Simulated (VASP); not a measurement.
Cs3Ga:

```
Cs Ga
1.0
     5.31872    0.00000    0.00000
     0.00000    5.31872    0.00000
     0.00000    0.00000    5.31872
Cs Ga
3 1
Direct
  0.00000 0.50000 0.50000
  0.50000 0.00000 0.50000
  0.50000 0.50000 0.00000
  0.00000 0.00000 0.00000
```

```yaml
Program: VASP 6.6.1
Task: relaxation of cell and atoms
Functional: PBE
Potentials_or_basis: VASP PAW PBE potentials, release 64 (Cs_sv, Ga_d)
Cutoff: 600 eV
k_mesh: 4 × 4 × 4
Occupations: gaussian, width 0.1 eV
Spin: no spin polarisation
```

At the start: pressure 5.1 GPa; volume 37.62 Å³/atom.

How do energy, volume and symmetry change on relaxing?

Over 6 steps the energy falls by 295.7 meV/atom and the volume is 67.69 Å³/atom (+80.0 %); space group Pm-3m (No. 221, to 0.1 Å) before and after.

The path:
```
step  energy change (eV)  largest force (eV/Å)  pressure (GPa)  volume (Å³)
   1              0.0000                0.0000            5.12       150.46
   2             -0.6372                0.0000            2.59       178.20
   3             -1.0915                0.0000            0.72       225.67
   4             -1.0430                0.0000           -0.50       344.51
   5             -1.1798                0.0000           -0.10       279.40
   6             -1.1829                0.0000            0.00       270.77
```

Final structure:
```yaml
crystal:
  lattice:
    - [6.46943, 0.00000, 0.00000]
    - [0.00000, 6.46943, 0.00000]
    - [0.00000, 0.00000, 6.46943]
  atoms:
    - { symbol: Cs, position: [0.00000, 0.50000, 0.50000] }
    - { symbol: Cs, position: [0.50000, 0.00000, 0.50000] }
    - { symbol: Cs, position: [0.50000, 0.50000, 0.00000] }
    - { symbol: Ga, position: [0.00000, 0.00000, 0.00000] }
```

Caveat: the volume moved by over 15 % at a fixed basis, so the end points are rough.

The PBE cell relaxation behind this (4 atoms in its input) took 4.4 min (wall time) on one MPI rank of Intel Xeon Platinum 8488C (Sapphire Rapids). Launch command: `mpirun -np 1 vasp_std > vasp.out`. The host was shared with other jobs.
